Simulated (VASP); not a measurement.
# NiO2 (P-3m1) in VASP: a series of runs, part 2 of 2

VASP 6.6.1. Earlier steps stand in the parts before.

**4. Single point, PBEsol**

This run uses another cell than the first one, of the same volume but with other edges.

INCAR

```
SYSTEM = NiO2
ALGO = Normal
EDIFF = 1E-6
ENCUT = 700
GGA = PS
GGA_COMPAT = .FALSE.
ISIF = 2
ISMEAR = 0
LASPH = .TRUE.
LCHARG = .FALSE.
LREAL = .FALSE.
LWAVE = .FALSE.
NBANDS = 22
NELM = 120
PREC = Accurate
SIGMA = 0.05
```

KPOINTS

```
k-points
0
G
  12 12 6
  0 0 0
```

POSCAR

```
NiO2
1.0
    2.7656549825      0.0000000000      0.0000000000
   -1.3828274913      2.3951274729      0.0000000000
    0.0000000000      0.0000000000      5.0387468126
Ni O
1 2
Direct
    0.0000000000      0.0000000000      0.5000000000
    0.6666666667      0.3333333333      0.6499533987
    0.3333333333      0.6666666667      0.3500466013
```

Potentials or basis: VASP PAW PBE potentials, release 64 (Ni_sv_GW, O).

Started as:

```console
$ cat potpaw_PBE.64/Ni_sv_GW/POTCAR potpaw_PBE.64/O/POTCAR > POTCAR
$ mpirun -np 1 vasp_std > vasp.out
```

OUTCAR:

```text
SYSTEM = NiO2
   EDIFF = 1E-6
   ENCUT = 700
   GGA = PS
   ISIF = 2
   ISMEAR = 0
   LASPH = .TRUE.
   LREAL = .FALSE.
   NELM = 120
   PREC = Accurate

 ion  position               nearest neighbor table
   1  0.000  0.000  0.500-   2 1.77   3 1.77   3 1.77   2 1.77   2 1.77   3 1.77
   2  0.667  0.333  0.650-   1 1.77   1 1.77   1 1.77
   3  0.333  0.667  0.350-   1 1.77   1 1.77   1 1.77

  LATTYP: Found a hexagonal cell.
 ALAT       =     2.7656549825
 C/A-ratio  =     1.8219000000

  Lattice vectors:

 A1 = (   2.7656549825,   0.0000000000,   0.0000000000)
 A2 = (  -1.3828274913,   2.3951274729,   0.0000000000)
 A3 = (   0.0000000000,   0.0000000000,   5.0387468126)

Analysis of symmetry for initial positions (statically):
=====================================================================
 Subroutine PRICEL returns:
 Original cell was already a primitive cell.

 Routine SETGRP: Setting up the symmetry group for a
 hexagonal supercell.

 Subroutine GETGRP returns: Found 12 space group operations
 (whereof 12 operations were pure point group operations)
 out of a pool of 24 trial point group operations.

The static configuration has the point symmetry D_3d.

Analysis of symmetry for dynamics (positions and initial velocities):
=====================================================================
 Subroutine PRICEL returns:
 Original cell was already a primitive cell.

 Routine SETGRP: Setting up the symmetry group for a
 hexagonal supercell.

 Subroutine GETGRP returns: Found 12 space group operations
 (whereof 12 operations were pure point group operations)
 out of a pool of 24 trial point group operations.

The dynamic configuration has the point symmetry D_3d.

 Subroutine INISYM returns: Found 12 space group operations
 (whereof 12 operations are pure point group operations),
 and found     1 'primitive' translations

----------------------------------------------------------------------------------------

                                     Primitive cell

  volume of cell :      33.3771

  direct lattice vectors                    reciprocal lattice vectors
     2.765654983  0.000000000  0.000000000     0.361578001  0.208757156  0.000000000
    -1.382827491  2.395127473  0.000000000     0.000000000  0.417514312  0.000000000
     0.000000000  0.000000000  5.038746813     0.000000000  0.000000000  0.198462046

  length of vectors
     2.765654983  2.765654982  5.038746813     0.417514312  0.417514312  0.198462046

  position of ions in fractional coordinates (direct lattice)
     0.000000000  0.000000000  0.500000000
     0.666666667  0.333333333  0.649953399
     0.333333333  0.666666667  0.350046601

  ion indices of the primitive-cell ions
   primitive index   ion index
                 1           1
                 2           2
                 3           3

----------------------------------------------------------------------------------------

 KPOINTS: k-points

Automatic generation of k-mesh.
 Grid dimensions read from file:
 generate k-points for:   12   12    6

 Generating k-lattice:

  Cartesian coordinates                     Fractional coordinates (reciprocal lattice)
     0.030131500  0.017396430  0.000000000     0.083333333  0.000000000  0.000000000
     0.000000000  0.034792859  0.000000000     0.000000000  0.083333333  0.000000000
     0.000000000  0.000000000  0.033077008     0.000000000  0.000000000  0.166666667

  Length of vectors
     0.034792859  0.034792859  0.033077008

  Shift w.r.t. Gamma in fractional coordinates (k-lattice)
     0.000000000  0.000000000  0.000000000

 Subroutine IBZKPT returns following result:
 ===========================================

 Found    100 irreducible k-points:

 Following reciprocal coordinates:
            Coordinates               Weight
  0.000000  0.000000  0.000000      1.000000
  0.083333 -0.000000  0.000000      6.000000
  0.166667 -0.000000  0.000000      6.000000
  0.250000 -0.000000  0.000000      6.000000
  0.333333 -0.000000  0.000000      6.000000
  0.416667 -0.000000  0.000000      6.000000
[... 16 lines left out ...]
  0.166667 -0.000000  0.166667      6.000000
  0.000000  0.166667  0.166667      6.000000
 [... further k-points ...]
   k-points           NKPTS =    100   k-points in BZ     NKDIM =    100   number of bands    NBANDS=     22
   number of dos      NEDOS =    301   number of ions     NIONS =      3
   total plane-waves  NPLWV =  27648
   dimension x,y,z NGX =    24 NGY =   24 NGZ =   48
   dimension x,y,z NGXF=    48 NGYF=   48 NGZF=   96
   ions per type =               1   2
   NGX,Y,Z   is equivalent  to a cutoff of  14.43, 14.43, 15.84 a.u.
   NGXF,Y,Z  is equivalent  to a cutoff of  28.85, 28.85, 31.67 a.u.
 SYSTEM =  NiO2
   PREC   = accura    normal or accurate (medium, high low for compatibility)
   ISTART =      0    job   : 0-new  1-cont  2-samecut
   ICHARG =      2    charge: 1-file 2-atom 10-const
   ISPIN  =      1    spin polarized calculation?
   LNONCOLLINEAR =      F non collinear calculations
   LSORBIT =      F    spin-orbit coupling
   LASPH  =      T    aspherical Exc in radial PAW
   ENCUT  =  700.0 eV  51.45 Ry    7.17 a.u.   5.97  5.97 10.87*2*pi/ulx,y,z
   NELM   =    120;   NELMIN=  2; NELMDL= -5     # of ELM steps
   EDIFF  = 0.1E-05   stopping-criterion for ELM
   LREAL  =      F    real-space projection
   EDIFFG = 0.1E-04   stopping-criterion for IOM
   NSW    =      0    number of steps for IOM
   IBRION =     -1    ionic relax: 0-MD 1-quasi-New 2-CG
   NFREE  =      0    steps in history (QN), initial steepest desc. (CG)
   ISIF   =      2    stress and relaxation
   ISYM   =      2    0-nonsym 1-usesym 2-fastsym
   POTIM  = 0.5000    time-step for ionic-motion
   TEBEG  =    0.0;   TEEND  =   0.0 temperature during run
   PSTRESS=    0.0 pullay stress
   NELECT =      30.0000    total number of electrons
   NUPDOWN=      -1.0000    fix difference up-down
   EMIN   =  10.00;   EMAX   =-10.00  energy-range for DOS
   EFERMI =   0.00;   METHOD = LEGACY
   ISMEAR =     0;   SIGMA  =   0.05  broadening in eV -4-tet -1-fermi 0-gaus
   EFERMI_NEDOS =   21; number of points for ismear=-14 and -15
   IALGO  =     38    algorithm
   IMIX   =      4    mixing-type and parameters
     AMIX     =   0.40;   BMIX     =  1.00
     AMIX_MAG =   1.60;   BMIX_MAG =  1.00
  volume/ion in A,a.u.               =      11.13        75.08
  Fermi-wavevector in a.u.,A,eV,Ry     =   1.579909  2.985596 33.961690  2.496114
  Thomas-Fermi vector in A             =   2.680217
   LORBIT       =      0    0 simple, 1 ext, 2 COOP (PROOUT), +10 PAW based schemes
   GGA     = PS    functional components
   LHFCALC =     F    Hartree Fock is set to
   AEXX    =    0.0000 exact exchange contribution
   IVDW    =     0    specifies the selected vdW correction
   LEPSILON=     F    determine dielectric tensor
   LRPA    =     F    only Hartree local field effects (RPA)
 non-spin polarized calculation
 Gauss-broadening in eV      SIGMA  =   0.05
  energy-cutoff  :      700.00
  volume of cell :       33.38
 maximum number of plane-waves:      1428
   NGX = 11   NGY = 11   NGZ = 21

 number of electron      30.0000018 magnetization

 Free energy of the ion-electron system (eV)
  ---------------------------------------------------
  ext. energy  EPLUGINS =         0.00000000
  ---------------------------------------------------
  free energy    TOTEN  =       -19.00745295 eV

  energy without entropy =      -19.00745295  energy(sigma->0) =      -19.00745295

 E-fermi :   2.6353     XC(G=0): -10.2953

 val. band max:        2.0491282014   @ k =   0.0000   0.0000   0.5000
 cond. band min:       3.0569988882   @ k =   0.3333  -0.0000   0.3333
 fundamental gap:      1.0078706868
 Fermi energy:         2.6352908798

 k-point     1 :       0.0000    0.0000    0.0000
  band No.  band energies     occupation
      1    -102.5211      2.00000
      2     -63.2411      2.00000
      3     -63.2411      2.00000
      4     -62.5934      2.00000
      5     -19.5499      2.00000
      6     -15.3708      2.00000
[... 14 lines left out ...]
     21      20.9888      0.00000
     22      21.4863      0.00000
[... 552 lines left out ...]
  band No.  band energies     occupation
      1    -102.5196      2.00000
      2     -63.2590      2.00000
      3     -63.2454      2.00000
      4     -62.5910      2.00000
      5     -19.1073      2.00000
      6     -15.5852      2.00000
[... 14 lines left out ...]
     21      19.5172      0.00000
     22      21.3171      0.00000

 [... further k-points ...]

------------------------ aborting loop because EDIFF is reached ----------------------------------------

  FORCE on cell =-STRESS in cart. coord.  units (eV):
  Direction    XX          YY          ZZ          XY          YZ          ZX
  --------------------------------------------------------------------------------------
  -------------------------------------------------------------------------------------
  Total        7.3723357      7.3723357      6.2452260     -0.0000000      0.0000000     -0.0000000
  in kB      353.8885535    353.8885535    299.7847747     -0.0000000      0.0000000     -0.0000000
  external PRESSURE =     335.8539606 kB  Pullay stress =       0.0000000 kB

 VOLUME and BASIS-vectors are now :
 -----------------------------------------------------------------------------
  energy-cutoff  :      700.00
  volume of cell :       33.38
      direct lattice vectors                 reciprocal lattice vectors
     2.765654983  0.000000000  0.000000000     0.361578001  0.208757156  0.000000000
    -1.382827491  2.395127473  0.000000000     0.000000000  0.417514312  0.000000000
     0.000000000  0.000000000  5.038746813     0.000000000  0.000000000  0.198462046

 POSITION                                       TOTAL-FORCE (eV/Angst)
 -----------------------------------------------------------------------------------
      0.00000      0.00000      2.51937        -0.000000      0.000000      0.000000
      1.38283      0.79838      3.27495         0.000000      0.000000      4.283689
     -0.00000      1.59675      1.76380        -0.000000     -0.000000     -4.283689
 -----------------------------------------------------------------------------------
    total drift:                               -0.000000     -0.000000      0.000000

  FREE ENERGIE OF THE ION-ELECTRON SYSTEM (eV)
  ---------------------------------------------------
  free  energy   TOTEN  =       -19.0074529548 eV

  energy  without entropy=      -19.0074529548  energy(sigma->0) =      -19.00745295
```

OSZICAR:

```text
N       E                     dE             d eps       ncg     rms          rms(c)
DAV:   1     0.342899395347E+03    0.34290E+03   -0.22223E+04  7312   0.501E+03
DAV:   2    -0.969014636159E+01   -0.35259E+03   -0.33128E+03  7094   0.107E+03
DAV:   3    -0.319818546658E+02   -0.22292E+02   -0.22090E+02  7152   0.281E+02
DAV:   4    -0.325565840936E+02   -0.57473E+00   -0.57419E+00  6196   0.295E+01
DAV:   5    -0.325777296003E+02   -0.21146E-01   -0.21137E-01  5932   0.516E+00    0.293E+01
DAV:   6    -0.361488711867E+02   -0.35711E+01   -0.22404E+02  6466   0.770E+02    0.350E+01
DAV:   7    -0.191037636194E+02    0.17045E+02   -0.72432E+01  6764   0.673E+02    0.674E+00
DAV:   8    -0.190376787480E+02    0.66085E-01   -0.33107E+00  7458   0.483E+01    0.312E+00
DAV:   9    -0.190073822275E+02    0.30297E-01   -0.13662E-01  7714   0.197E+01    0.890E-01
DAV:  10    -0.190075837527E+02   -0.20153E-03   -0.15843E-02  6624   0.769E+00    0.180E-01
DAV:  11    -0.190077621740E+02   -0.17842E-03   -0.52043E-03  6690   0.575E+00    0.179E-01
DAV:  12    -0.190074981663E+02    0.26401E-03   -0.29756E-03  7004   0.398E+00    0.674E-02
DAV:  13    -0.190074540735E+02    0.44093E-04   -0.35257E-04  7260   0.128E+00    0.166E-02
DAV:  14    -0.190074523910E+02    0.16825E-05   -0.20148E-05  5612   0.245E-01    0.280E-03
DAV:  15    -0.190074529548E+02   -0.56380E-06   -0.28787E-06  4184   0.531E-02
   1 F= -.19007453E+02 E0= -.19007453E+02  d E =-.250985E-34
```

stdout:

```text
POSCAR found type information on POSCAR NiO
 POSCAR found :  2 types and       3 ions
 scaLAPACK will be used
 -----------------------------------------------------------------------------
|                                                                             |
|                                                                             |
|     You enforced a specific xc type in the INCAR file but a different       |
|     I HOPE YOU KNOW WHAT YOU ARE DOING!                                     |
|                                                                             |
 -----------------------------------------------------------------------------

 LDA part: xc-table for (Slater+PW92), standard interpolation
 POSCAR, INCAR and KPOINTS ok, starting setup
 FFT: planning ... GRIDC
 FFT: planning ... GRID_SOFT
 FFT: planning ... GRID
 WAVECAR not read
 entering main loop
```

It took 43 s on 1 thread of Intel Xeon 6975P-C (Granite Rapids), shared host; peak memory 0.27 GiB.

Results:

- Free energy: -19.0075 eV
- Pressure: 33.6 GPa
- Largest force: 4.284 eV/Å
- Band gap on the k mesh: 1.01 eV (least direct gap 1.58 eV)

Forces in eV/Å, atoms in the order of the input:
```
Ni   0.000  0.000  0.000
O    0.000  0.000  4.284
O    0.000  0.000 -4.284
```

Stress tensor (GPa, compression positive):
```
35.39  0.00  0.00
 0.00 35.39  0.00
 0.00  0.00 29.98
```

Levels at points of the mesh, in eV from the valence-band top:
| k point | band 12 | band 13 | band 14 | band 15 | band 16 | band 17 | band 18 | band 19 |
| --- | --- | --- | --- | --- | --- | --- | --- | --- |
| (0.00, 0.00, 0.00) | -1.95 | -1.84 | -1.84 | -0.13 | 2.62 | 2.62 | 6.96 | 11.19 |
| (0.50, 0.00, 0.00) | -2.57 | -2.37 | -2.05 | -1.20 | 1.45 | 2.59 | 12.19 | 12.30 |
| (0.00, 0.00, 0.50) | -2.43 | -1.84 | -1.84 | 0.00 | 2.63 | 2.63 | 8.15 | 10.36 |
| (0.50, 0.00, 0.50) | -2.57 | -2.37 | -1.88 | -1.23 | 1.44 | 2.57 | 11.23 | 12.54 |

Caveat: the stress differs along the axes, from 30 to 35 GPa; the PAW data sets were made with another functional, which shifts forces and pressure a little; the run has no spin polarisation.

**5. Single point, PBEsol**

This run uses another cell than the first one, of the same volume but with other edges.

INCAR

```
SYSTEM = NiO2
  PREC = Accurate
  ENCUT = 700
  EDIFF = 1E-6
  ISMEAR = 0
  SIGMA = 0.05
  LREAL = .FALSE.
  LASPH = .TRUE.
  NELM = 120
  ALGO = Normal
  ISIF = 2
  LWAVE = .FALSE.
  LCHARG = .FALSE.
  GGA = PS
  NBANDS = 22
  GGA_COMPAT = .FALSE.
```

KPOINTS

```
Automatic mesh
0
G
  12 12 6
  0 0 0
```

POSCAR

```
NiO2
1.0
    2.7656549825      0.0000000000      0.0000000000
   -1.3828274913      2.3951274729      0.0000000000
    0.0000000000      0.0000000000      5.0387468126
Ni O
1 2
Direct
    0.0000000000      0.0000000000      0.5000000000
    0.6666666667      0.3333333333      0.6625222406
    0.3333333333      0.6666666667      0.3374777594
```

Started as:

```console
$ cat potpaw_PBE.64/Ni_sv_GW/POTCAR potpaw_PBE.64/O/POTCAR > POTCAR
$ mpirun -np 1 vasp_std > vasp.out
```

Wall time 58 s (1 thread of AMD EPYC 9R45 (Zen 5), shared host); peak memory 0.24 GiB.

It converged, with:

```
Free energy            : -19.4506 eV
Pressure               : 21.2 GPa
Largest force          : 2.727 eV/Å
Band gap on the k mesh : 1.11 eV (least direct gap 1.60 eV)
```

Forces on the atoms (eV/Å):
```
Ni   0.000  0.000  0.000
O    0.000  0.000  2.727
O    0.000  0.000 -2.727
```

Stress tensor (GPa, compression positive):
```
21.66  0.00  0.00
 0.00 21.66  0.00
 0.00  0.00 20.19
```

Levels at points of the mesh, in eV from the valence-band top:
```
           k point  band 11  band 12  band 13  band 14  band 15  band 16  band 17  band 18  band 19  band 20
(0.00, 0.00, 0.00)    -2.58    -1.59    -1.59    -1.59    -0.16     2.56     2.56     7.28    11.13    13.73
(0.50, 0.00, 0.00)    -3.86    -2.27    -2.07    -2.07    -1.17     1.58     2.48    12.51    12.66    13.98
(0.00, 0.00, 0.50)    -2.58    -2.15    -1.59    -1.59    -0.01     2.57     2.57     8.67    10.25    12.39
(0.50, 0.00, 0.50)    -3.85    -2.27    -2.07    -1.87    -1.21     1.57     2.46    11.58    12.78    14.56
```

Caveat: the cell stands under pressure; the PAW data sets were made with another functional, which shifts forces and pressure a little; the run has no spin polarisation. A k mesh can miss the band edges.

**6. Single point, PBEsol**

INCAR

```
PREC     = Accurate       # precision mode
ENCUT    = 700            # plane-wave cutoff, eV
EDIFF    = 1E-6           # SCF threshold, eV
ISMEAR   = 0              # smearing method
SIGMA    = 0.05           # smearing width, eV
LREAL    = False          # projectors in reciprocal space
LASPH    = True           # aspherical terms in the spheres
NELM     = 120            # most SCF steps
ALGO     = Normal         # electronic algorithm
ISIF     = 2              # what is computed and relaxed
LWAVE    = False          # write WAVECAR
LCHARG   = False          # write CHGCAR
GGA      = PS             # functional
NBANDS   = 22             # bands
GGA_COMPAT= False
```

KPOINTS

```
regular mesh
0
Gamma
  12 12 6
```

POSCAR

```
NiO2
1.0
    2.8624235356      0.0000000000      0.0000000000
   -1.4312117678      2.4789314982      0.0000000000
    0.0000000000      0.0000000000      4.7038205961
Ni O
1 2
Direct
    0.0000000000      0.0000000000      0.5000000000
    0.6666666667      0.3333333333      0.7002287663
    0.3333333333      0.6666666667      0.2997712337
```

Potentials or basis: VASP PAW PBE potentials, release 64 (Ni_sv_GW, O).

Started as:

```console
$ cat potpaw_PBE.64/Ni_sv_GW/POTCAR potpaw_PBE.64/O/POTCAR > POTCAR
$ mpirun -np 1 vasp_std > vasp.out
```

Wall time 73 s (1 thread of Intel Xeon 6975P-C (Granite Rapids), shared host); peak memory 0.27 GiB.

The run converged. Its results:

```yaml
Free_energy: -19.7041 eV
Pressure: -11.5 GPa
Largest_force: 0.727 eV/Å
Band_gap_on_the_k_mesh: 0.86 eV (least direct gap 1.08 eV)
```

Forces in eV/Å, atoms in the order of the input:
```
Ni   0.000  0.000  0.000
O    0.000  0.000 -0.727
O    0.000  0.000  0.727
```

Stress tensor (GPa, compression positive):
```
-13.90   0.00   0.00
  0.00 -13.90   0.00
  0.00   0.00  -6.79
```

Levels at points of the mesh, in eV from the valence-band top:
```csv
k point,band 13,band 14,band 15,band 16,band 17,band 18
"(0.00, 0.00, 0.00)",-1.10,-0.73,-0.32,2.07,2.07,7.14
"(0.50, 0.00, 0.00)",-1.65,-1.55,-0.99,1.41,2.02,12.05
"(0.00, 0.00, 0.50)",-1.13,-1.13,-0.09,2.10,2.10,9.14
"(0.50, 0.00, 0.50)",-1.57,-1.47,-1.05,1.41,1.95,11.40
```

Caveat: the stress differs along the axes, from -14 to -7 GPa; the PAW data sets were made with another functional, which shifts forces and pressure a little; the run has no spin polarisation. Spin polarisation is off, so any magnetic state and its effect on volume and gap are missing.

**7. The runs side by side**

```csv
cell,gap on the mesh (eV),pressure (GPa),largest force (eV/Å)
"a = 2.842, b = 2.842, c = 4.772 Å, angles 90.0, 90.0, 120.0°, 3 atoms, atomic positions A",0.90,4.8,1.40
"a = 2.822, b = 2.822, c = 4.839 Å, angles 90.0, 90.0, 120.0°, 3 atoms, atomic positions B",0.93,-9.5,0.90
"a = 2.766, b = 2.766, c = 5.039 Å, angles 90.0, 90.0, 120.0°, 3 atoms, atomic positions C",1.01,33.6,4.28
"a = 2.766, b = 2.766, c = 5.039 Å, angles 90.0, 90.0, 120.0°, 3 atoms, atomic positions D",1.11,21.2,2.73
"a = 2.862, b = 2.862, c = 4.704 Å, angles 90.0, 90.0, 120.0°, 3 atoms, atomic positions B",0.86,-11.5,0.73
```

Alike in all rows: task single point; level PBEsol; potentials or basis VASP PAW PBE potentials, release 64 (Ni_sv_GW, O); no spin polarisation; k mesh 12 × 12 × 6; cutoff (eV) 700; smearing gaussian 0.05 eV.

Caveats: the PAW data sets were made with another functional, which shifts forces and pressure a little; the run has no spin polarisation; the stress differs along the axes, from 2 to 10 GPa (at least some runs); the cell stands under tension (at least some runs); the stress differs along the axes, from 30 to 35 GPa (at least some runs); the cell stands under pressure (at least some runs); the stress differs along the axes, from -14 to -7 GPa (at least some runs).

Total energies depend on the potentials used, so only differences within one code and one set of settings carry meaning.
